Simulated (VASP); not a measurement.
Input of a VASP 6.6.1 run:

The input INCAR:

```
SYSTEM = ScAl2As3
PREC = Accurate
ENCUT = 600
EDIFF = 1E-6
ISMEAR = 0
SIGMA = 0.1
LREAL = .FALSE.
LASPH = .TRUE.
NELM = 60
ALGO = Normal
ISIF = 3
LWAVE = .FALSE.
LCHARG = .FALSE.
GGA = PE
IBRION = 2
NSW = 100
EDIFFG = -0.01
```

The input KPOINTS:

```
Automatic mesh
0
G
  12 12 8
  0 0 0
```

Contents of POSCAR:

```
ScAl2As3
1.0
    5.2028908596      0.0000000000      0.0000000000
   -2.6014454298      4.5058356575      0.0000000000
    0.0000000000      0.0000000000      4.9995735130
Sc Al As
1 2 3
Direct
    0.0000000000      0.0000000000      0.0000000000
    0.3333333333      0.6666666667      0.0000000000
    0.6666666667      0.3333333333      0.0000000000
    0.2842473637      0.0000000000      0.5000000000
    0.0000000000      0.2842473637      0.5000000000
    0.7157526363      0.7157526363      0.5000000000
```

Potentials or basis: VASP PAW PBE potentials, release 64 (Sc_sv, Al, As).

The run is started by

```console
$ cat potpaw_PBE.64/Sc_sv/POTCAR potpaw_PBE.64/Al/POTCAR potpaw_PBE.64/As/POTCAR > POTCAR
$ mpirun -np 1 vasp_std > vasp.out
```

Task: Estimate the relaxed cell.

Result: a = 5.208 Å, b = 5.208 Å, c = 4.980 Å, α = 90.00°, β = 90.00°, γ = 120.00°.

Task: Estimate the relaxed volume.

Result: 19.49 Å³/atom.

Task: Estimate the band gap on the k mesh.

Result: Zero (bands 16 and 17 overlap by 0.77 eV).

Task: What does it give for the space group after relaxing (to 0.1 Å)?

Result: P-62m (No. 189).

The path:
| step | energy change (eV) | largest force (eV/Å) | pressure (GPa) | volume (Å³) |
| --- | --- | --- | --- | --- |
| 1 | 0.0000 | 0.0964 | 0.15 | 117.21 |
| 2 | -0.0012 | 0.0191 | -0.20 | 117.52 |
| 3 | -0.0012 | 0.0173 | -0.21 | 117.52 |
| 4 | -0.0016 | 0.0128 | -0.07 | 117.17 |
| 5 | -0.0017 | 0.0107 | -0.01 | 117.03 |
| 6 | -0.0017 | 0.0104 | -0.02 | 117.01 |
| 7 | -0.0016 | 0.0100 | 0.01 | 116.97 |
| 8 | -0.0017 | 0.0103 | 0.01 | 117.00 |
| 9 | -0.0017 | 0.0033 | 0.00 | 116.96 |

Time and hardware: the PBE cell relaxation behind this (6 atoms in its input) needed 31 min of wall time on one MPI rank of Intel Xeon 8259CL. The host was shared, so the time is rough.
